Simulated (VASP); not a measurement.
# Ti3C (Im-3m) in VASP: single point with PBE

Aim: the single point of Ti3C with PBE.

All numbers are computed with VASP 6.6.1; they aren't measurements. Logs are shortened: lines on timing, memory, paths and dates and some standing lists are left out, and cuts for length are marked.

## 1. The cell of the first run

Symmetry: Im-3m, No. 229, cubic system. Conventional cell: a = 4.832 Å, b = 4.832 Å, c = 4.832 Å, α = 90.00°, β = 90.00°, γ = 90.00°. Ti (site symmetry 4/mmm) has 4 Ti at 2.42 Å and 2 C at 2.42 Å within 3.2 Å. C (site symmetry m-3m) has 6 Ti at 2.42 Å within 3.2 Å.

The cell was generated, and may not be a known phase.

## 2. Single point, PBE

File INCAR:

```
  ALGO = Normal
  EDIFF = 1E-6
  ENCUT = 600
  GGA = PE
  GGA_COMPAT = F
  ISIF = 2
  ISMEAR = 0
  LASPH = T
  LCHARG = T
  LELF = T
  LREAL = F
  LVHAR = T
  LWAVE = F
  NBANDS = 28
  NELM = 120
  PREC = Accurate
  SIGMA = 0.2
```

File KPOINTS:

```
k-points
0
Gamma
  6 6 6
```

File POSCAR:

```
Ti3C
1.0
   -2.4158234358      2.4158234358      2.4158234358
    2.4158234358     -2.4158234358      2.4158234358
    2.4158234358      2.4158234358     -2.4158234358
Ti C
3 1
Direct
    0.0000000000      0.5000000000      0.5000000000
    0.5000000000      0.0000000000      0.5000000000
    0.5000000000      0.5000000000      0.0000000000
    0.0000000000      0.0000000000      0.0000000000
```

Potentials or basis: VASP PAW PBE potentials, release 64 (Ti_sv, C).

Run with:

```sh
$ cat potpaw_PBE.64/Ti_sv/POTCAR potpaw_PBE.64/C/POTCAR > POTCAR
$ mpirun -np 1 vasp_std > vasp.out
```

OUTCAR:

```text
EDIFF = 1E-6
   ENCUT = 600
   GGA = PE
   ISIF = 2
   ISMEAR = 0
   LASPH = T
   LREAL = F
   NELM = 120
   PREC = Accurate

 ion  position               nearest neighbor table
   1  0.000  0.500  0.500-   2 2.42   3 2.42   4 2.42   4 2.42   3 2.42   2 2.42
   2  0.500  0.000  0.500-   1 2.42   3 2.42   4 2.42   3 2.42   4 2.42   1 2.42
   3  0.500  0.500  0.000-   1 2.42   2 2.42   4 2.42   2 2.42   1 2.42   4 2.42
   4  0.000  0.000  0.000-   1 2.42   2 2.42   3 2.42   1 2.42   2 2.42   3 2.42

  LATTYP: Found a body centered cubic cell.
 ALAT       =     4.8316468716

  Lattice vectors:

 A1 = (  -2.4158234358,   2.4158234358,   2.4158234358)
 A2 = (   2.4158234358,  -2.4158234358,   2.4158234358)
 A3 = (   2.4158234358,   2.4158234358,  -2.4158234358)

Analysis of symmetry for initial positions (statically):
=====================================================================
 Subroutine PRICEL returns:
 Original cell was already a primitive cell.

 Routine SETGRP: Setting up the symmetry group for a
 body centered cubic supercell.

 Subroutine GETGRP returns: Found 48 space group operations
 (whereof 48 operations were pure point group operations)
 out of a pool of 48 trial point group operations.

The static configuration has the point symmetry O_h .

Analysis of symmetry for dynamics (positions and initial velocities):
=====================================================================
 Subroutine PRICEL returns:
 Original cell was already a primitive cell.

 Routine SETGRP: Setting up the symmetry group for a
 body centered cubic supercell.

 Subroutine GETGRP returns: Found 48 space group operations
 (whereof 48 operations were pure point group operations)
 out of a pool of 48 trial point group operations.

The dynamic configuration has the point symmetry O_h .

 Subroutine INISYM returns: Found 48 space group operations
 (whereof 48 operations are pure point group operations),
 and found     1 'primitive' translations

----------------------------------------------------------------------------------------

                                     Primitive cell

  volume of cell :      56.3969

  direct lattice vectors                    reciprocal lattice vectors
    -2.415823436  2.415823436  2.415823436     0.000000000  0.206968768  0.206968768
     2.415823436 -2.415823436  2.415823436     0.206968768  0.000000000  0.206968768
     2.415823436  2.415823436 -2.415823436     0.206968768  0.206968768  0.000000000

  length of vectors
     4.184328933  4.184328933  4.184328933     0.292698039  0.292698039  0.292698039

  position of ions in fractional coordinates (direct lattice)
     0.000000000  0.500000000  0.500000000
     0.500000000  0.000000000  0.500000000
     0.500000000  0.500000000  0.000000000
     0.000000000  0.000000000  0.000000000

  ion indices of the primitive-cell ions
   primitive index   ion index
                 1           1
                 2           2
                 3           3
                 4           4

----------------------------------------------------------------------------------------

 KPOINTS: k-points

Automatic generation of k-mesh.
 Grid dimensions read from file:
 generate k-points for:    6    6    6

 Generating k-lattice:

  Cartesian coordinates                     Fractional coordinates (reciprocal lattice)
     0.000000000  0.034494795  0.034494795     0.166666667  0.000000000  0.000000000
     0.034494795  0.000000000  0.034494795     0.000000000  0.166666667  0.000000000
     0.034494795  0.034494795  0.000000000     0.000000000  0.000000000  0.166666667

  Length of vectors
     0.048783006  0.048783006  0.048783006

  Shift w.r.t. Gamma in fractional coordinates (k-lattice)
     0.000000000  0.000000000  0.000000000

 Subroutine IBZKPT returns following result:
 ===========================================

 Found     16 irreducible k-points:

 Following reciprocal coordinates:
            Coordinates               Weight
  0.000000  0.000000  0.000000      1.000000
  0.166667  0.000000  0.000000     12.000000
  0.333333  0.000000  0.000000     12.000000
  0.500000  0.000000  0.000000      6.000000
  0.166667  0.166667  0.000000     24.000000
  0.333333  0.166667 -0.000000     48.000000
[... 8 lines left out ...]
  0.500000  0.500000  0.333333     12.000000
  0.500000  0.500000  0.500000      1.000000
   k-points           NKPTS =     16   k-points in BZ     NKDIM =     16   number of bands    NBANDS=     28
   number of dos      NEDOS =    301   number of ions     NIONS =      4
   total plane-waves  NPLWV =  46656
   dimension x,y,z NGX =    36 NGY =   36 NGZ =   36
   dimension x,y,z NGXF=    72 NGYF=   72 NGZF=   72
   ions per type =               3   1
   NGX,Y,Z   is equivalent  to a cutoff of  14.30, 14.30, 14.30 a.u.
   NGXF,Y,Z  is equivalent  to a cutoff of  28.61, 28.61, 28.61 a.u.
 SYSTEM =  unknown system
   PREC   = accura    normal or accurate (medium, high low for compatibility)
   ISTART =      0    job   : 0-new  1-cont  2-samecut
   ICHARG =      2    charge: 1-file 2-atom 10-const
   ISPIN  =      1    spin polarized calculation?
   LNONCOLLINEAR =      F non collinear calculations
   LSORBIT =      F    spin-orbit coupling
   LASPH  =      T    aspherical Exc in radial PAW
   ENCUT  =  600.0 eV  44.10 Ry    6.64 a.u.   8.36  8.36  8.36*2*pi/ulx,y,z
   NELM   =    120;   NELMIN=  2; NELMDL= -5     # of ELM steps
   EDIFF  = 0.1E-05   stopping-criterion for ELM
   LREAL  =      F    real-space projection
   EDIFFG = 0.1E-04   stopping-criterion for IOM
   NSW    =      0    number of steps for IOM
   IBRION =     -1    ionic relax: 0-MD 1-quasi-New 2-CG
   NFREE  =      0    steps in history (QN), initial steepest desc. (CG)
   ISIF   =      2    stress and relaxation
   ISYM   =      2    0-nonsym 1-usesym 2-fastsym
   POTIM  = 0.5000    time-step for ionic-motion
   TEBEG  =    0.0;   TEEND  =   0.0 temperature during run
   PSTRESS=    0.0 pullay stress
   NELECT =      40.0000    total number of electrons
   NUPDOWN=      -1.0000    fix difference up-down
   EMIN   =  10.00;   EMAX   =-10.00  energy-range for DOS
   EFERMI =   0.00;   METHOD = LEGACY
   ISMEAR =     0;   SIGMA  =   0.20  broadening in eV -4-tet -1-fermi 0-gaus
   EFERMI_NEDOS =   21; number of points for ismear=-14 and -15
   IALGO  =     38    algorithm
   IMIX   =      4    mixing-type and parameters
     AMIX     =   0.40;   BMIX     =  1.00
     AMIX_MAG =   1.60;   BMIX_MAG =  1.00
  volume/ion in A,a.u.               =      14.10        95.15
  Fermi-wavevector in a.u.,A,eV,Ry     =   1.459967  2.758937 29.000859  2.131503
  Thomas-Fermi vector in A             =   2.576472
   LORBIT       =      0    0 simple, 1 ext, 2 COOP (PROOUT), +10 PAW based schemes
   GGA     = PE    functional components
   LHFCALC =     F    Hartree Fock is set to
   AEXX    =    0.0000 exact exchange contribution
   IVDW    =     0    specifies the selected vdW correction
   LEPSILON=     F    determine dielectric tensor
   LRPA    =     F    only Hartree local field effects (RPA)
 non-spin polarized calculation
 Gauss-broadening in eV      SIGMA  =   0.20
  energy-cutoff  :      600.00
  volume of cell :       56.40
 maximum number of plane-waves:      1926
 NGX is ok and might be reduce to    36

 number of electron      39.9999994 magnetization

 Free energy of the ion-electron system (eV)
  ---------------------------------------------------
  ext. energy  EPLUGINS =         0.00000000
  ---------------------------------------------------
  free energy    TOTEN  =       -29.01869774 eV

  energy without entropy =      -28.92963242  energy(sigma->0) =      -28.97416508

 E-fermi :   8.5420     XC(G=0): -11.7383

 val. band max:        8.5068770418   @ k =   0.5000   0.0000   0.0000
 cond. band min:       8.5729136504   @ k =  -0.3333   0.3333   0.3333
 fundamental gap:      0.0660366086
 Fermi energy:         8.5420323405

 k-point     1 :       0.0000    0.0000    0.0000
  band No.  band energies     occupation
      1     -48.0589      2.00000
      2     -47.5979      2.00000
      3     -47.5979      2.00000
      4     -24.9391      2.00000
      5     -24.9391      2.00000
      6     -24.9391      2.00000
[... 20 lines left out ...]
     27      11.7711      0.00000
     28      12.7443      0.00000

 k-point     2 :       0.1667    0.0000    0.0000
  band No.  band energies     occupation
      1     -48.0316      2.00000
      2     -47.6257      2.00000
      3     -47.5996      2.00000
      4     -24.9422      2.00000
      5     -24.8402      2.00000
      6     -24.8328      2.00000
[... 20 lines left out ...]
     27      12.1892      0.00000
     28      12.5149      0.00000

 k-point     3 :       0.3333    0.0000    0.0000
  band No.  band energies     occupation
      1     -47.9606      2.00000
      2     -47.6976      2.00000
      3     -47.6031      2.00000
      4     -24.9483      2.00000
      5     -24.5666      2.00000
      6     -24.5421      2.00000
[... 20 lines left out ...]
     27      11.6862      0.00000
     28      12.2189      0.00000

 k-point     4 :       0.5000    0.0000    0.0000
  band No.  band energies     occupation
      1     -47.9025      2.00000
      2     -47.7562      2.00000
      3     -47.6048      2.00000
      4     -24.9513      2.00000
      5     -24.2530      2.00000
      6     -24.1769      2.00000
[... 330 lines left out ...]
     27      11.6888      0.00000
     28      12.2135      0.00000

 k-point    15 :       0.5000    0.5000    0.3333
  band No.  band energies     occupation
      1     -47.8964      2.00000
      2     -47.8697      2.00000
      3     -47.4887      2.00000
      4     -24.9905      2.00000
      5     -24.8968      2.00000
      6     -24.8901      2.00000
[... 20 lines left out ...]
     27      12.0234      0.00000
     28      12.1216      0.00000

 k-point    16 :       0.5000    0.5000    0.5000
  band No.  band energies     occupation
      1     -47.8944      2.00000
      2     -47.8944      2.00000
      3     -47.4632      2.00000
      4     -25.0030      2.00000
      5     -25.0030      2.00000
      6     -25.0030      2.00000
[... 20 lines left out ...]
     27      11.6400      0.00000
     28      12.7065      0.00000

------------------------ aborting loop because EDIFF is reached ----------------------------------------

  FORCE on cell =-STRESS in cart. coord.  units (eV):
  Direction    XX          YY          ZZ          XY          YZ          ZX
  --------------------------------------------------------------------------------------
  -------------------------------------------------------------------------------------
  Total        0.0688197      0.0688197      0.0688197      0.0000000      0.0000000      0.0000000
  in kB        1.9550953      1.9550953      1.9550953      0.0000000      0.0000000      0.0000000
  external PRESSURE =       1.9550953 kB  Pullay stress =       0.0000000 kB

 VOLUME and BASIS-vectors are now :
 -----------------------------------------------------------------------------
  energy-cutoff  :      600.00
  volume of cell :       56.40
      direct lattice vectors                 reciprocal lattice vectors
    -2.415823436  2.415823436  2.415823436     0.000000000  0.206968768  0.206968768
     2.415823436 -2.415823436  2.415823436     0.206968768  0.000000000  0.206968768
     2.415823436  2.415823436 -2.415823436     0.206968768  0.206968768  0.000000000

 POSITION                                       TOTAL-FORCE (eV/Angst)
 -----------------------------------------------------------------------------------
      2.41582      0.00000      0.00000         0.000000     -0.000000     -0.000000
      0.00000      2.41582      0.00000        -0.000000      0.000000     -0.000000
      0.00000      0.00000      2.41582         0.000000     -0.000000      0.000000
      0.00000      0.00000      0.00000         0.000000     -0.000000     -0.000000
 -----------------------------------------------------------------------------------
    total drift:                                0.000000      0.000000     -0.000000

  FREE ENERGIE OF THE ION-ELECTRON SYSTEM (eV)
  ---------------------------------------------------
  free  energy   TOTEN  =       -29.0186977423 eV

  energy  without entropy=      -28.9296324159  energy(sigma->0) =      -28.97416508
```

Run time: 29 s. Hardware: 1 thread of Intel Xeon 8481C, shared host; peak memory 0.21 GiB.

Results:

| Property | Result |
| --- | --- |
| Free energy | -29.0187 eV |
| Pressure | 0.2 GPa |
| Band gap on the k mesh | zero (bands 20 and 21 overlap by 1.60 eV) |

The gap in the log of VASP goes by the Fermi energy; the results here count the filled bands.